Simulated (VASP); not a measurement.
# Si16N (a cell with a defect) in VASP: single point with PBE

Aim: the single point of Si16N (a cell with a defect) with PBE.

All numbers are computed with VASP 6.6.1; they aren't measurements. Logs are shortened: lines on timing, memory, paths and dates and some standing lists are left out, and cuts for length are marked.

**1. The cell of the first run**

The cell holds a defect, 17 atoms: a = 7.679 Å, b = 7.679 Å, c = 7.679 Å, α = 60.00°, β = 60.00°, γ = 60.00°.

**2. Single point, PBE, collinear spin, ferromagnetic start**

The input, INCAR:

```
PREC = Accurate ; ENCUT = 520
EDIFF = 1E-6 ; ISMEAR = 0
SIGMA = 0.02 ; LREAL = Auto
LASPH = True ; NELM = 150
ALGO = Normal ; ISIF = 2
LWAVE = False ; LCHARG = True
ISPIN = 2 ; MAGMOM = 0 0 0 0 0 0 0 0 0 0 0 0 0 0 0 0 1
LORBIT = 11 ; GGA = PE
LELF = True ; LVHAR = True
NBANDS = 52
```

The input, KPOINTS:

```
regular mesh
0
Gamma
  2 2 2
```

The input, POSCAR:

```
Si16N
1.0
    0.0000000000      5.4300000000      5.4300000000
    5.4300000000      0.0000000000      5.4300000000
    5.4300000000      5.4300000000      0.0000000000
Si N
16 1
Direct
   -0.0117412982     -0.0207080122      0.0408079611
    0.1128508955      0.1262685360      0.1423727757
   -0.0320278583      0.0264091778      0.5149499722
    0.1034702701      0.1025992438      0.6675090164
   -0.0176691318      0.5000465747      0.0084247444
    0.1490143738      0.6082511241      0.1023365405
    0.0999185001      0.4429080993      0.4621205020
    0.0725160055      0.6558174009      0.6379837027
    0.4871323891      0.0102252453      0.0129296933
    0.6143708379      0.1251803897      0.1446637949
    0.4709237240      0.0286775915      0.5188014567
    0.5925140704      0.1612320884      0.6388975546
    0.5158605799      0.4991177341      0.0006026354
    0.6082385884      0.6347522409      0.1453776342
    0.4722482515      0.5368248644      0.5187485674
    0.6263340442      0.6609510108      0.6358780091
    0.8922088679      0.6488220107      0.5524578095
```

Potentials or basis: VASP PAW PBE potentials, release 64 (Si, N).

Started as:

```console
$ cat potpaw_PBE.64/Si/POTCAR potpaw_PBE.64/N/POTCAR > POTCAR
$ mpirun -np 1 vasp_std > vasp.out
```

OUTCAR:

```text
PREC = Accurate
   ENCUT = 520
   EDIFF = 1E-6
   ISMEAR = 0
   LREAL = Auto
   LASPH = True
   NELM = 150
   ISIF = 2
   ISPIN = 2
   LORBIT = 11
   GGA = PE

 ion  position               nearest neighbor table
   1  0.988  0.979  0.041-   4 2.34   2 2.35  10 2.35   6 2.36
   2  0.113  0.126  0.142-   3 2.34   5 2.35   1 2.35   9 2.35
   3  0.968  0.026  0.515-   4 2.30   8 2.33   2 2.34  12 2.36
   4  0.103  0.103  0.668-   7 2.27   3 2.30  11 2.33   1 2.34
   5  0.982  0.500  0.008-   6 2.33   8 2.34   2 2.35  14 2.35
   6  0.149  0.608  0.102-   7 2.31  13 2.31   5 2.33   1 2.36
   7  0.100  0.443  0.462-  17 1.73   4 2.27   6 2.31   8 2.47  16 3.02  11 3.04
   8  0.073  0.656  0.638-  17 1.84   3 2.33   5 2.34   7 2.47  15 2.51
   9  0.487  0.010  0.013-  10 2.35   2 2.35  12 2.35  14 2.35
  10  0.614  0.125  0.145-   9 2.35   1 2.35  13 2.35  11 2.35
  11  0.471  0.029  0.519-  16 2.32   4 2.33  12 2.35  10 2.35   7 3.04
  12  0.593  0.161  0.639-  11 2.35   9 2.35   3 2.36  15 2.36
  13  0.516  0.499  0.001-  16 2.30   6 2.31  14 2.35  10 2.35
  14  0.608  0.635  0.145-  13 2.35  15 2.35   5 2.35   9 2.35
  15  0.472  0.537  0.519-  14 2.35  12 2.36  16 2.48   8 2.51
  16  0.626  0.661  0.636-  17 1.77  13 2.30  11 2.32  15 2.48   7 3.02
  17  0.892  0.649  0.552-   7 1.73  16 1.77   8 1.84

  LATTYP: Found a face centered cubic cell.
 ALAT       =    10.8600000000

  Lattice vectors:

 A1 = (   0.0000000000,   5.4300000000,   5.4300000000)
 A2 = (   5.4300000000,   0.0000000000,   5.4300000000)
 A3 = (   5.4300000000,   5.4300000000,   0.0000000000)

Analysis of symmetry for initial positions (statically):
=====================================================================
 Subroutine PRICEL returns:
 Original cell was already a primitive cell.

 Routine SETGRP: Setting up the symmetry group for a
 face centered cubic supercell.

 Subroutine GETGRP returns: Found  1 space group operations
 (whereof  1 operations were pure point group operations)
 out of a pool of 48 trial point group operations.

The static configuration has the point symmetry C_1 .

Analysis of symmetry for dynamics (positions and initial velocities):
=====================================================================
 Subroutine PRICEL returns:
 Original cell was already a primitive cell.

 Routine SETGRP: Setting up the symmetry group for a
 face centered cubic supercell.

 Subroutine GETGRP returns: Found  1 space group operations
 (whereof  1 operations were pure point group operations)
 out of a pool of 48 trial point group operations.

The dynamic configuration has the point symmetry C_1 .

Analysis of structural, dynamic, and magnetic symmetry:
=====================================================================
 Subroutine PRICEL returns:
 Original cell was already a primitive cell.

 Routine SETGRP: Setting up the symmetry group for a
 face centered cubic supercell.

 Subroutine GETGRP returns: Found  1 space group operations
 (whereof  1 operations were pure point group operations)
 out of a pool of 48 trial point group operations.

The overall configuration has the point symmetry C_1 .

 Subroutine INISYM returns: Found  1 space group operations
 (whereof  1 operations are pure point group operations),
 and found     1 'primitive' translations

----------------------------------------------------------------------------------------

                                     Primitive cell

  volume of cell :     320.2060

  direct lattice vectors                    reciprocal lattice vectors
     0.000000000  5.430000000  5.430000000    -0.092081031  0.092081031  0.092081031
     5.430000000  0.000000000  5.430000000     0.092081031 -0.092081031  0.092081031
     5.430000000  5.430000000  0.000000000     0.092081031  0.092081031 -0.092081031

  length of vectors
     7.679179644  7.679179644  7.679179644     0.159489025  0.159489025  0.159489025

  position of ions in fractional coordinates (direct lattice)
     0.988258702  0.979291988  0.040807961
     0.112850896  0.126268536  0.142372776
     0.967972142  0.026409178  0.514949972
     0.103470270  0.102599244  0.667509016
     0.982330868  0.500046575  0.008424744
     0.149014374  0.608251124  0.102336540
[... 9 lines left out ...]
     0.626334044  0.660951011  0.635878009
     0.892208868  0.648822011  0.552457809

  ion indices of the primitive-cell ions
   primitive index   ion index
                 1           1
                 2           2
                 3           3
                 4           4
                 5           5
                 6           6
[... 9 lines left out ...]
                16          16
                17          17

----------------------------------------------------------------------------------------

 KPOINTS: regular mesh

Automatic generation of k-mesh.
 Grid dimensions read from file:
 generate k-points for:    2    2    2

 Generating k-lattice:

  Cartesian coordinates                     Fractional coordinates (reciprocal lattice)
    -0.046040516  0.046040516  0.046040516     0.500000000  0.000000000  0.000000000
     0.046040516 -0.046040516  0.046040516     0.000000000  0.500000000  0.000000000
     0.046040516  0.046040516 -0.046040516     0.000000000  0.000000000  0.500000000

  Length of vectors
     0.079744512  0.079744512  0.079744512

  Shift w.r.t. Gamma in fractional coordinates (k-lattice)
     0.000000000  0.000000000  0.000000000

 Subroutine IBZKPT returns following result:
 ===========================================

 Found      8 irreducible k-points:

 Following reciprocal coordinates:
            Coordinates               Weight
  0.000000  0.000000  0.000000      1.000000
  0.500000  0.000000  0.000000      1.000000
  0.000000  0.500000  0.000000      1.000000
  0.000000  0.000000  0.500000      1.000000
  0.500000  0.500000  0.500000      1.000000
  0.500000  0.500000  0.000000      1.000000
  0.000000  0.500000  0.500000      1.000000
  0.500000  0.000000  0.500000      1.000000
   k-points           NKPTS =      8   k-points in BZ     NKDIM =      8   number of bands    NBANDS=     52
   number of dos      NEDOS =    301   number of ions     NIONS =     17
   total plane-waves  NPLWV = 216000
   dimension x,y,z NGX =    60 NGY =   60 NGZ =   60
   dimension x,y,z NGXF=   120 NGYF=  120 NGZF=  120
   ions per type =              16   1
   NGX,Y,Z   is equivalent  to a cutoff of  12.99, 12.99, 12.99 a.u.
   NGXF,Y,Z  is equivalent  to a cutoff of  25.98, 25.98, 25.98 a.u.
 SYSTEM =  unknown system
   PREC   = accura    normal or accurate (medium, high low for compatibility)
   ISTART =      0    job   : 0-new  1-cont  2-samecut
   ICHARG =      2    charge: 1-file 2-atom 10-const
   ISPIN  =      2    spin polarized calculation?
   LNONCOLLINEAR =      F non collinear calculations
   LSORBIT =      F    spin-orbit coupling
   LASPH  =      T    aspherical Exc in radial PAW
   ENCUT  =  520.0 eV  38.22 Ry    6.18 a.u.  14.28 14.28 14.28*2*pi/ulx,y,z
   NELM   =    150;   NELMIN=  2; NELMDL= -5     # of ELM steps
   EDIFF  = 0.1E-05   stopping-criterion for ELM
   LREAL  =      T    real-space projection
   EDIFFG = 0.1E-04   stopping-criterion for IOM
   NSW    =      0    number of steps for IOM
   IBRION =     -1    ionic relax: 0-MD 1-quasi-New 2-CG
   NFREE  =      0    steps in history (QN), initial steepest desc. (CG)
   ISIF   =      2    stress and relaxation
   ISYM   =      2    0-nonsym 1-usesym 2-fastsym
   POTIM  = 0.5000    time-step for ionic-motion
   TEBEG  =    0.0;   TEEND  =   0.0 temperature during run
   PSTRESS=    0.0 pullay stress
   NELECT =      69.0000    total number of electrons
   NUPDOWN=      -1.0000    fix difference up-down
   EMIN   =  10.00;   EMAX   =-10.00  energy-range for DOS
   EFERMI =   0.00;   METHOD = LEGACY
   ISMEAR =     0;   SIGMA  =   0.02  broadening in eV -4-tet -1-fermi 0-gaus
   EFERMI_NEDOS =   21; number of points for ismear=-14 and -15
   IALGO  =     38    algorithm
   IMIX   =      4    mixing-type and parameters
     AMIX     =   0.40;   BMIX     =  1.00
     AMIX_MAG =   1.60;   BMIX_MAG =  1.00
  volume/ion in A,a.u.               =      18.84       127.11
  Fermi-wavevector in a.u.,A,eV,Ry     =   0.981480  1.854728 13.106528  0.963303
  Thomas-Fermi vector in A             =   2.112490
   LORBIT       =     11    0 simple, 1 ext, 2 COOP (PROOUT), +10 PAW based schemes
   GGA     = PE    functional components
   LHFCALC =     F    Hartree Fock is set to
   AEXX    =    0.0000 exact exchange contribution
   IVDW    =     0    specifies the selected vdW correction
   LEPSILON=     F    determine dielectric tensor
   LRPA    =     F    only Hartree local field effects (RPA)
 spin polarized calculation
 Gauss-broadening in eV      SIGMA  =   0.02
  energy-cutoff  :      520.00
  volume of cell :      320.21
 maximum number of plane-waves:      8646
 NGX is ok and might be reduce to    60

 number of electron      69.0000000 magnetization       0.2499032

 Free energy of the ion-electron system (eV)
  ---------------------------------------------------
  ext. energy  EPLUGINS =         0.00000000
  ---------------------------------------------------
  free energy    TOTEN  =       -92.34414819 eV

  energy without entropy =      -92.34414369  energy(sigma->0) =      -92.34414594

 E-fermi :   6.1938     XC(G=0):  -9.5479

 val. band max:        6.1457615250   @ k =   0.5000   0.0000   0.0000
 cond. band min:       6.2417231828   @ k =   0.0000   0.5000   0.0000
 fundamental gap:      0.0959616578
 Fermi energy:         6.1937619622

 spin component 1

 k-point     1 :       0.0000    0.0000    0.0000
  band No.  band energies     occupation
      1     -10.4105      1.00000
      2      -5.7084      1.00000
      3      -4.0826      1.00000
      4      -3.7597      1.00000
      5      -3.7246      1.00000
      6      -3.1342      1.00000
[... 38 lines left out ...]
     45       8.3550      0.00000
     46       8.5222      0.00000
[... 301 lines left out ...]
      5      -4.1284      1.00000
      6      -3.9291      1.00000
[... 38 lines left out ...]
     45       9.9997      0.00000
     46      10.2810      0.00000
 Fermi energy:         6.1937619622

 spin component 2

 k-point     1 :       0.0000    0.0000    0.0000
  band No.  band energies     occupation
      1     -10.3799      1.00000
      2      -5.6993      1.00000
      3      -4.0575      1.00000
      4      -3.7484      1.00000
      5      -3.7138      1.00000
      6      -3.1125      1.00000
[... 38 lines left out ...]
     45       8.3696      0.00000
     46       8.5356      0.00000
[... 301 lines left out ...]
      5      -4.1195      1.00000
      6      -3.9167      1.00000
[... 38 lines left out ...]
     45      10.0276      0.00000
     46      10.2925      0.00000
 [bands above 46 left out]

------------------------ aborting loop because EDIFF is reached ----------------------------------------

  FORCE on cell =-STRESS in cart. coord.  units (eV):
  Direction    XX          YY          ZZ          XY          YZ          ZX
  --------------------------------------------------------------------------------------
  -------------------------------------------------------------------------------------
  Total       11.4377416      4.0695326      6.0912437      0.0232131     -2.3053680     -1.0383143
  in kB       57.2296880     20.3622435     30.4780429      0.1161487    -11.5350999     -5.1952918
  external PRESSURE =      36.0233248 kB  Pullay stress =       0.0000000 kB

 VOLUME and BASIS-vectors are now :
 -----------------------------------------------------------------------------
  energy-cutoff  :      520.00
  volume of cell :      320.21
      direct lattice vectors                 reciprocal lattice vectors
     0.000000000  5.430000000  5.430000000    -0.092081031  0.092081031  0.092081031
     5.430000000  0.000000000  5.430000000     0.092081031 -0.092081031  0.092081031
     5.430000000  5.430000000  0.000000000     0.092081031  0.092081031 -0.092081031

 POSITION                                       TOTAL-FORCE (eV/Angst)
 -----------------------------------------------------------------------------------
      5.53914      5.58783     10.68380         0.000081     -0.005161      0.007294
      1.45872      1.38586      1.29842         0.002028      0.003704     -0.001715
      2.93958      8.05227      5.39949        -0.008431      0.001312     -0.004345
      4.18169      4.18642      1.11896         0.002400     -0.002154      0.013787
      2.76100      5.37980      8.04931        -0.007261      0.002902      0.000713
      3.85849      1.36484      4.11195         0.001394      0.001590     -0.002799
[... 9 lines left out ...]
      7.04178      6.85381      6.98996         0.009553      0.008705      0.025567
      6.52295      7.84454      8.36780        -0.003163     -0.019253     -0.030607
 -----------------------------------------------------------------------------------
    total drift:                               -0.000938      0.002139     -0.003566

  FREE ENERGIE OF THE ION-ELECTRON SYSTEM (eV)
  ---------------------------------------------------
  free  energy   TOTEN  =       -92.3441481914 eV

  energy  without entropy=      -92.3441436912  energy(sigma->0) =      -92.34414594

 total charge

# of ion       s       p       d       tot
------------------------------------------
    1        0.742   0.944   0.000   1.686
    2        0.740   0.957   0.000   1.697
    3        0.751   0.956   0.000   1.707
    4        0.752   0.984   0.000   1.736
    5        0.744   0.960   0.000   1.705
    6        0.753   0.961   0.000   1.715
[... 9 lines left out ...]
   16        0.751   0.909   0.000   1.660
   17        1.257   2.579   0.000   3.836
--------------------------------------------------
tot         13.205  17.694   0.000  30.898

 magnetization (x)

# of ion       s       p       d       tot
------------------------------------------
    1        0.000  -0.000   0.000  -0.000
    2       -0.000   0.001   0.000   0.001
    3        0.000   0.000   0.000   0.001
    4        0.001   0.004   0.000   0.005
    5        0.001   0.002   0.000   0.003
    6        0.000   0.003   0.000   0.003
[... 9 lines left out ...]
   16        0.004   0.013   0.000   0.016
   17        0.001   0.013   0.000   0.014
--------------------------------------------------
tot          0.020   0.077   0.000   0.097
```

Wall time 7.5 min (1 thread of Intel Xeon Platinum 8488C (Sapphire Rapids), shared host); peak memory 0.71 GiB.

What came out:

```yaml
Free_energy: -92.3441 eV
Pressure: 3.6 GPa
Largest_force: 0.036 eV/Å
Net_moment: 0.25 μB per cell
Site_moments: Si -0.00, +0.00, +0.01, +0.03, +0.02 (each value once); N +0.01 μB
Valence_electrons_inside_the_program's_atomic_spheres: Si 1.69, 1.70, 1.71, 1.74, 1.72, 1.63, 1.64, 1.66 (each value once); N 3.84
```

Forces in eV/Å, atoms in the order of the input:
```
Si   0.000 -0.005  0.007
Si   0.002  0.004 -0.002
Si  -0.008  0.001 -0.004
Si   0.002 -0.002  0.014
Si  -0.007  0.003  0.001
Si   0.001  0.002 -0.003
Si  -0.009  0.010 -0.003
Si   0.009 -0.013 -0.002
Si   0.004 -0.004 -0.002
Si  -0.001  0.003  0.002
Si   0.003  0.001 -0.003
Si   0.001  0.004  0.002
Si   0.001 -0.001 -0.005
Si   0.004 -0.001  0.005
Si  -0.008  0.009 -0.003
Si   0.010  0.009  0.026
N   -0.003 -0.019 -0.031
```

Levels at points of the mesh, in eV from the Fermi level:
Spin up:
```tsv
k point	band 33	band 34	band 35	band 36	band 37	band 38
(0.00, 0.00, 0.00)	-0.46	-0.37	-0.29	0.13	0.54	0.66
(0.50, 0.00, 0.00)	-0.85	-0.56	-0.05	0.89	1.17	1.35
(0.00, 0.50, 0.00)	-1.05	-0.84	-0.06	0.89	1.22	1.28
(0.00, 0.00, 0.50)	-1.00	-0.75	-0.26	0.99	1.08	1.26
(0.50, 0.50, 0.50)	-1.04	-0.68	0.32	0.98	1.22	1.29
(0.50, 0.50, 0.00)	-1.53	-0.96	0.46	1.07	1.40	2.04
(0.00, 0.50, 0.50)	-1.58	-0.40	-0.25	0.94	1.24	1.77
(0.50, 0.00, 0.50)	-1.36	-1.09	0.15	1.10	1.42	2.05
```
Spin down:
```tsv
k point	band 31	band 32	band 33	band 34	band 35	band 36	band 37	band 38
(0.00, 0.00, 0.00)	-1.24	-0.74	-0.43	-0.34	-0.28	0.15	0.56	0.67
(0.50, 0.00, 0.00)	-1.38	-1.12	-0.82	-0.54	0.07	0.91	1.18	1.37
(0.00, 0.50, 0.00)	-1.24	-1.13	-1.04	-0.82	0.05	0.92	1.24	1.29
(0.00, 0.00, 0.50)	-1.20	-1.04	-0.98	-0.74	-0.17	1.03	1.08	1.28
(0.50, 0.50, 0.50)	-1.45	-1.14	-1.02	-0.67	0.40	1.00	1.23	1.30
(0.50, 0.50, 0.00)	-1.67	-1.55	-1.50	-0.95	0.55	1.08	1.42	2.06
(0.00, 0.50, 0.50)	-1.65	-1.57	-1.57	-0.31	-0.22	0.95	1.26	1.81
(0.50, 0.00, 0.50)	-1.70	-1.52	-1.33	-1.07	0.26	1.11	1.43	2.06
```

Caveat: the k points lie up to 0.50 Å⁻¹ apart.
